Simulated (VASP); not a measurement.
# ZrO2 (P4_2/nmc) in VASP: elastic constants with PBEsol

Aim: the elastic constants of ZrO2 with PBEsol.

Program: VASP 6.6.1. These are calculated values, not measurements. Logs are shortened: lines on timing, memory, paths and dates and some standing lists are left out, and cuts for length are marked.

### 1 The cell of the first run

Symmetry: P4_2/nmc, No. 137, tetragonal system. The conventional cell has a = 3.561 Å, b = 3.561 Å, c = 5.115 Å, α = 90.00°, β = 90.00°, γ = 90.00°. Within 2.7 Å of Zr (site symmetry -4m2) lie 8 O at 2.07 to 2.33 Å. O (site symmetry 2mm) has 4 Zr at 2.07 to 2.33 Å and 6 O at 2.56 Å within 2.7 Å.

### 2 Elastic constants, PBEsol

File INCAR:

```
SYSTEM = ZrO2
ALGO = Normal
EDIFF = 1E-8
ENCUT = 600
GGA = PS
GGA_COMPAT = .False.
IBRION = 6
ISIF = 3
ISMEAR = 0
LASPH = .True.
LCHARG = .False.
LREAL = .False.
LWAVE = .False.
NELM = 120
NFREE = 2
NSW = 1
POTIM = 0.015
PREC = Accurate
SIGMA = 0.01
```

File KPOINTS:

```
k-points
0
Gamma
  6 6 4
  0 0 0
```

File POSCAR:

```
ZrO2
1.0
    3.5608487237      0.0000000000      0.0000000000
    0.0000000000      3.5608487237      0.0000000000
    0.0000000000      0.0000000000      5.1152032331
Zr O
2 4
Direct
    0.0000000000      0.0000000000      0.0000000000
    0.5000000000      0.5000000000      0.5000000000
    0.0000000000      0.5000000000      0.2074901095
    0.0000000000      0.5000000000      0.7074901095
    0.5000000000      0.0000000000      0.2925098905
    0.5000000000      0.0000000000      0.7925098905
```

Potentials or basis: VASP PAW PBE potentials, release 64 (Zr_sv, O).

On the command line:

```
$ cat potpaw_PBE.64/Zr_sv/POTCAR potpaw_PBE.64/O/POTCAR > POTCAR
$ mpirun -np 1 vasp_std > vasp.out
```

OUTCAR:

```text
SYSTEM = ZrO2
   EDIFF = 1E-8
   ENCUT = 600
   GGA = PS
   IBRION = 6
   ISIF = 3
   ISMEAR = 0
   LASPH = .True.
   LREAL = .False.
   NELM = 120
   NFREE = 2
   NSW = 1
   POTIM = 0.015
   PREC = Accurate

 ion  position               nearest neighbor table
   1  0.000  0.000  0.000-   3 2.07   6 2.07   3 2.07   6 2.07   5 2.33   4 2.33   5 2.33   4 2.33
                             2 3.59   2 3.59   2 3.59   2 3.59   2 3.59   2 3.59   2 3.59   2 3.59
   2  0.500  0.500  0.500-   4 2.07   5 2.07   5 2.07   4 2.07   3 2.33   6 2.33   3 2.33   6 2.33
                             1 3.59   1 3.59   1 3.59   1 3.59   1 3.59   1 3.59   1 3.59   1 3.59
   3  0.000  0.500  0.207-   1 2.07   1 2.07   2 2.33   2 2.33
   4  0.000  0.500  0.707-   2 2.07   2 2.07   1 2.33   1 2.33
   5  0.500  0.000  0.293-   2 2.07   2 2.07   1 2.33   1 2.33
   6  0.500  0.000  0.793-   1 2.07   1 2.07   2 2.33   2 2.33

  LATTYP: Found a simple tetragonal cell.
 ALAT       =     3.5608487237
 C/A-ratio  =     1.4365123683

  Lattice vectors:

 A1 = (   3.5608487237,   0.0000000000,   0.0000000000)
 A2 = (   0.0000000000,   3.5608487237,   0.0000000000)
 A3 = (   0.0000000000,   0.0000000000,   5.1152032331)

Analysis of symmetry for initial positions (statically):
=====================================================================
 Subroutine PRICEL returns:
 Original cell was already a primitive cell.

 Routine SETGRP: Setting up the symmetry group for a
 simple tetragonal supercell.

 Subroutine GETGRP returns: Found 16 space group operations
 (whereof  8 operations were pure point group operations)
 out of a pool of 16 trial point group operations.

The static configuration has the point symmetry D_2d.
 The point group associated with its full space group is D_4h.

[... 1136 lines left out ...]

  FORCE on cell =-STRESS in cart. coord.  units (eV):
  Direction    XX          YY          ZZ          XY          YZ          ZX
  --------------------------------------------------------------------------------------
  -------------------------------------------------------------------------------------
  Total        2.0967963      2.3549506      2.2408525      0.0000000      0.0000000      0.0000000
  in kB       51.7960777     58.1731308     55.3546245      0.0000000      0.0000000      0.0000000
  external PRESSURE =      55.1079443 kB  Pullay stress =       0.0000000 kB
[... 21 lines left out ...]
  FREE ENERGIE OF THE ION-ELECTRON SYSTEM (eV)
  ---------------------------------------------------
  free  energy   TOTEN  =       -59.9505113615 eV

  energy  without entropy=      -59.9505113615  energy(sigma->0) =      -59.95051136

 INTERNAL STRAIN TENSORS FROM STRAINED CELLS
 ============================================

 INTERNAL STRAIN TENSOR FOR ION    1 for displacements in x,y,z  (eV/Angst):
          X           Y           Z          XY          YZ          ZX
  --------------------------------------------------------------------------------
  x     0.00000     0.00000     0.00000     0.00000     0.00000   -10.29031
  y     0.00000     0.00000     0.00000     0.00000    10.28381     0.00000
  z   -16.07345    16.07222    -0.00000    -0.00099     0.00047    -0.00046

 INTERNAL STRAIN TENSORS FROM DISPLACED ATOMS
 ============================================

 INTERNAL STRAIN TENSOR FOR ION    1 for displacements in x,y,z  (eV/Angst):
          X           Y           Z          XY          YZ          ZX
  --------------------------------------------------------------------------------
  x     0.00000     0.00000     0.00000     0.00000     0.00000   -10.27977
  y     0.00000     0.00000     0.00000     0.00000    10.27978     0.00000
  z   -16.03311    16.03311     0.00000     0.00000     0.00000     0.00000

 INTERNAL STRAIN TENSOR FOR ION    6 for displacements in x,y,z  (eV/Angst):
          X           Y           Z          XY          YZ          ZX
  --------------------------------------------------------------------------------
  x     0.00000     0.00000     0.00000     0.00000     0.00000    10.02233
  y     0.00000     0.00000     0.00000     0.00000    -4.82211     0.00000
  z    11.75408    -5.32702     7.32621     0.00000     0.00000     0.00000

 Eigenvectors and eigenvalues of the dynamical matrix
 ----------------------------------------------------

   1 f  =   19.939354 THz   125.282655 2PiTHz  665.105254 cm-1    82.462505 meV
             X         Y         Z           dx          dy          dz
      0.000000  0.000000  0.000000     0.000000   -0.000000    0.000000
      1.780424  1.780424  2.557602    -0.000000    0.000000    0.000000
      0.000000  1.780424  1.061354    -0.000000    0.000000   -0.500000
      0.000000  1.780424  3.618956     0.000000    0.000000    0.500000
      1.780424  0.000000  1.496248     0.000000   -0.000000   -0.500000
      1.780424  0.000000  4.053849    -0.000000    0.000000    0.500000
[... 145 lines left out ...]
  18 f/i=    0.003801 THz     0.023879 2PiTHz    0.126772 cm-1     0.015718 meV
             X         Y         Z           dx          dy          dz
      0.000000  0.000000  0.000000    -0.473697   -0.381444   -0.000000
      1.780424  1.780424  2.557602    -0.473697   -0.381444   -0.000000
      0.000000  1.780424  1.061354    -0.198887   -0.159787   -0.000000
      0.000000  1.780424  3.618956    -0.198431   -0.160153   -0.000000
      1.780424  0.000000  1.496248    -0.198887   -0.159787   -0.000000
      1.780424  0.000000  4.053849    -0.198431   -0.160153   -0.000000

--------------------------------------------------------------------------------------------------------

 ELASTIC MODULI CONTR FROM IONIC RELAXATION (kBar)
 Direction    XX          YY          ZZ          XY          YZ          ZX
 --------------------------------------------------------------------------------
 XX        -743.0694    263.6618   -546.4764      0.0000      0.0000     -0.0000
 YY         263.6618   -743.0694   -546.4764      0.0000     -0.0000     -0.0000
 ZZ        -546.4764   -546.4764  -1245.8561      0.0000      0.0000     -0.0000
 XY           0.0000      0.0000      0.0000      0.0000      0.0000      0.0000
 YZ           0.0000     -0.0000      0.0000      0.0000   -576.5524     -0.0000
 ZX          -0.0000     -0.0000     -0.0000      0.0000     -0.0000   -576.5523
 --------------------------------------------------------------------------------

 TOTAL ELASTIC MODULI (kBar)
 Direction    XX          YY          ZZ          XY          YZ          ZX
 --------------------------------------------------------------------------------
 XX        3996.7649   2382.0116    792.4777      0.0000      0.0000     -0.0000
 YY        2382.0116   3996.7649    792.4777     -0.0000     -0.0000     -0.0000
 ZZ         792.4777    792.4777   3591.1337      0.0000      0.0000     -0.0000
 XY           0.0000     -0.0000      0.0000   1815.6250      0.0000      0.0000
 YZ           0.0000     -0.0000      0.0000      0.0000    479.7941     -0.0000
 ZX          -0.0000     -0.0000     -0.0000      0.0000     -0.0000    479.7943
 --------------------------------------------------------------------------------
```

Run time: 23 min. Hardware: 1 thread of Oxide Virtual Turin-like, shared host; peak memory 0.37 GiB.

Results:

```yaml
Voigt_bulk_modulus: 222 GPa
Highest_phonon_frequency_at_Γ_LO-TO_splitting_left_out: 665 cm⁻¹
```

Phonon frequencies in cm⁻¹ (negative: imaginary):
```csv
q point,frequencies
"(0.000, 0.000, 0.000)",0 0 0 146 146 150 150 269 325 339 448 448 465 465 602 654 654 665
```

Elastic tensor in Voigt notation (GPa, in the Cartesian axes of the cell as first typed):
```
405 244  85   0   0   0
244 405  85   0   0   0
 85  85 364   0   0   0
  0   0   0  48   0   0
  0   0   0   0  48   0
  0   0   0   0   0 182
```

Clamped-ion elastic tensor (GPa):
```
479 217 139   0   0   0
217 479 139   0   0   0
139 139 489   0   0   0
  0   0   0 106   0   0
  0   0   0   0 106   0
  0   0   0   0   0 182
```

Pressure term: the cell is under a pressure of 5.3 GPa, the mean of the first three numbers on the first "in kB" line of OUTCAR. That line isn't among those quoted here. By convention, VASP's IBRION = 6 tables give the curvature of the energy in logarithmic strain, while the moduli and stability follow from the slopes of stress against strain. In a stressed cell the two differ by the pressure in the nine constants of the upper-left block (C11, C12, …, C33). So 5.3 GPa was added to those nine, and the others, such as C44, are unchanged. That makes C11 405 GPa in place of 400, and the Voigt bulk modulus 222 GPa in place of 217. The table in the OUTCAR excerpt is as VASP printed it.

Caveat: the cell is under stress, which shifts elastic constants; the PAW data sets were made with another functional, which shifts forces and pressure a little.
